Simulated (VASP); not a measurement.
Here is a VASP 6.6.1 calculation.

Contents of INCAR:

```
SYSTEM = Ag2Pt3
ALGO = Normal
DIPOL = 0.5 0.5 0.500
EDIFF = 1E-6
ENCUT = 400
GGA = PE
GGA_COMPAT = .False.
IDIPOL = 3
ISIF = 2
ISMEAR = -1
LASPH = .True.
LCHARG = .False.
LDIPOL = .True.
LREAL = .False.
LWAVE = .False.
NBANDS = 34
NELM = 120
NELMDL = -8
PREC = Accurate
SIGMA = 0.05
```

File KPOINTS:

```
k-points
0
Gamma
  11 11 1
  0 0 0
```

File POSCAR:

```
Ag2Pt3
1.0
    2.7830468050      0.0000000000      0.0000000000
   -1.3915234025      2.4101892331      0.0000000000
    0.0000000000      0.0000000000     24.5902133600
Pt Ag
3 2
Direct
    0.6666666700      0.3333333400      0.3049993870
    0.6666666700      0.3333333400      0.5000000000
    0.6666666700      0.3333333400      0.6950006130
    0.0000000000      0.0000000000      0.4024996935
    0.0000000000      0.0000000000      0.5975003065
```

Potentials or basis: VASP PAW PBE potentials, release 64 (Pt, Ag).

The run is started by

```console
$ cat potpaw_PBE.64/Pt/POTCAR potpaw_PBE.64/Ag/POTCAR > POTCAR
$ mpirun -np 1 vasp_std > vasp.out
```

Q: What does it give for the band gap on the k mesh?

A: Zero (bands 26 and 27 overlap by 4.54 eV).

Q: Estimate the largest force.

A: 0.098 eV/Å.

Forces in eV/Å, atoms in the order of the input:
```
Pt   0.000  0.000 -0.019
Pt   0.000  0.000  0.000
Pt   0.000  0.000  0.019
Ag   0.000  0.000 -0.098
Ag   0.000  0.000  0.098
```

Caveat: spin-orbit coupling is left out, which moves the levels of the heavy elements.

The PBE single point behind this (5 atoms in its input) took 2.2 min of wall time on one MPI rank of Intel Xeon 8481C. The host was shared with other jobs, which can slow a run.
